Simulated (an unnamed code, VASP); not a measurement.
Pt in VASP and in the unnamed code

```
CELL_PARAMETERS angstrom
2.70829 0.00000 0.00000
-1.35415 2.34545 0.00000
0.00000 0.00000 9.35302
ATOMIC_POSITIONS crystal
Pt 0.62272 0.32225 0.37500
Pt 0.62272 0.32225 0.87500
Pt 0.37728 0.67775 0.12500
Pt 0.37728 0.67775 0.62500
```

Change from the starting cell: mode 1 frozen in at -0.104 Å and mode 2 at -0.026 Å (largest displacements).

Alike in both runs: task single point; functional LDA; k mesh 18 × 18 × 6; occupations gaussian, width 0.15 eV; no spin polarisation.

```csv
,VASP,unnamed code
version,VASP 6.6.1,unnamed code
potentials or method,"VASP PAW LDA potentials, release 64 (Pt)","scalar-relativistic, plane waves, PAW"
plane-wave cutoff (eV),520,420
valence electrons in the cell,40,72
```

The unnamed code gave:

| Property | Result |
| --- | --- |
| gap on the k mesh at the Fermi level (eV) | none |
| pressure (GPa) | 0.4 |
| traceless stress, the component that is largest in VASP (GPa) | -0.72 |
| rms of the force components (eV/Å) | 0.083 |

Question: Which values does VASP return?

Answer: gap on the k mesh at the Fermi level (eV): none; pressure (GPa): 1.2; traceless stress, the component that is largest in VASP (GPa): -0.55; rms of the force components (eV/Å): 0.080.

The unnamed code warns that its potentials were made for another functional, while VASP's fit it. LDA's correlation is that of Perdew and Zunger in VASP and of Perdew and Wang (1992) in the unnamed code. Atom by atom the forces differ by 0.005 eV/Å (rms over components). A gap of «none» marks a metal or a gap that the smearing closes. VASP's potentials hold 40 valence electrons a cell and the unnamed code's 72, so a difference there can come from the potentials and not from the codes.

Neither program's run includes spin-orbit coupling.

Cost of the runs:

- unnamed code: 27 s of wall time on 4 threads of an Arm Neoverse V1, started by `dft run input.yaml --threads 4 --pin off --max-ram 8192MiB --backend cpu --events-out ev --progress --plain --runs-dir out`.

Each time is that of a single run on a host shared with other jobs, which can slow it. A time includes anything else that the run computed. The unnamed code was a development build. These times show the scale of the cost.
